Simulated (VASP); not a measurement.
SnS:

```xyz
8
Lattice="11.1924 0.0000 0.0000 0.0000 4.0035 0.0000 0.0000 0.0000 4.2554" Properties=species:S:1:pos:R:3 pbc="T T T"
Sn    1.3297    1.0009    0.4656
Sn    4.2665    3.0026    2.5933
Sn    6.9259    1.0009    1.6621
Sn    9.8627    3.0026    3.7898
S     9.5379    1.0009    2.0322
S     7.2507    3.0026    4.1599
S     3.9417    1.0009    0.0955
S     1.6545    3.0026    2.2232
```

```yaml
Program: VASP 6.6.1
Task: relaxation of cell and atoms
Functional: r2SCAN
Dispersion: rVV10
Potentials_or_basis: VASP PAW PBE potentials, release 64 (Sn_d, S)
Cutoff: 550 eV
k_mesh: 2 × 6 × 6
Occupations: fermi-dirac, width 0.02 eV
Spin: no spin polarisation
```

At the start: pressure 0.3 GPa; volume 23.83 Å³/atom.

**Question.** How do energy, volume and symmetry change on relaxing?

**Answer.** Over 29 steps the energy falls by 5.8 meV/atom and the volume is 24.62 Å³/atom (+3.3 %); space group Pnma (No. 62, to 0.1 Å) before and after.

The path:
| step | energy change (eV) | largest force (eV/Å) | pressure (GPa) | volume (Å³) |
| --- | --- | --- | --- | --- |
| 1 | 0.0000 | 0.1786 | 0.28 | 190.68 |
| 2 | -0.0127 | 0.1477 | 0.18 | 191.84 |
| 3 | -0.0319 | 0.0895 | -0.02 | 195.04 |
| 4 | -0.0333 | 0.0899 | -0.07 | 196.14 |
| 5 | -0.0409 | 0.0430 | 0.01 | 196.88 |
| 6 | -0.0409 | 0.0429 | 0.01 | 196.90 |
| 7 | -0.0427 | 0.0292 | -0.04 | 197.13 |
| 8 | -0.0438 | 0.0265 | -0.11 | 197.42 |
| 9 | -0.0439 | 0.0311 | -0.13 | 197.51 |
| 10 | -0.0442 | 0.0447 | 0.22 | 196.57 |
| 11 | -0.0445 | 0.0340 | 0.08 | 196.94 |
| 12 | -0.0453 | 0.0233 | 0.05 | 197.02 |
| 13 | -0.0458 | 0.0169 | 0.01 | 197.14 |
| 14 | -0.0459 | 0.0116 | -0.07 | 197.25 |
| 15 | -0.0459 | 0.0086 | -0.04 | 197.22 |
| 16 | -0.0460 | 0.0082 | -0.02 | 197.09 |
| 17 | -0.0460 | 0.0077 | 0.02 | 196.87 |
| 18 | -0.0460 | 0.0077 | 0.11 | 196.43 |
| 19 | -0.0461 | 0.0074 | 0.05 | 196.76 |
| 20 | -0.0461 | 0.0066 | 0.04 | 196.75 |
| 21 | -0.0461 | 0.0123 | 0.01 | 196.73 |
| 22 | -0.0462 | 0.0111 | 0.00 | 196.76 |
| 23 | -0.0462 | 0.0079 | 0.00 | 196.84 |
| 24 | -0.0463 | 0.0054 | -0.02 | 197.00 |
| 25 | -0.0463 | 0.0048 | -0.02 | 196.95 |
| 26 | -0.0463 | 0.0054 | 0.01 | 196.91 |
| 27 | -0.0463 | 0.0080 | 0.03 | 196.87 |
| 28 | -0.0463 | 0.0064 | 0.02 | 196.90 |
| 29 | -0.0464 | 0.0033 | 0.00 | 197.00 |

Final structure:
```
CELL_PARAMETERS angstrom
11.23299 0.00000 0.00000
0.00000 3.96628 0.00000
0.00000 0.00000 4.42168
ATOMIC_POSITIONS crystal
Sn 0.11939 0.25000 0.12285
Sn 0.38061 0.75000 0.62285
Sn 0.61939 0.25000 0.37715
Sn 0.88061 0.75000 0.87715
S 0.84948 0.25000 0.48818
S 0.65052 0.75000 0.98818
S 0.34948 0.25000 0.01182
S 0.15052 0.75000 0.51182
```

Caveat: the PAW data sets were made with another functional, which shifts forces and pressure a little.

Timing: the VASP run behind this (8 atoms in its input) took 1.7 h of wall time on 4 MPI ranks of AMD EPYC 9R45 (Zen 5). Launch command: `mpirun -np 4 vasp_std > vasp.out`. The host was shared with other jobs, which can slow a run.
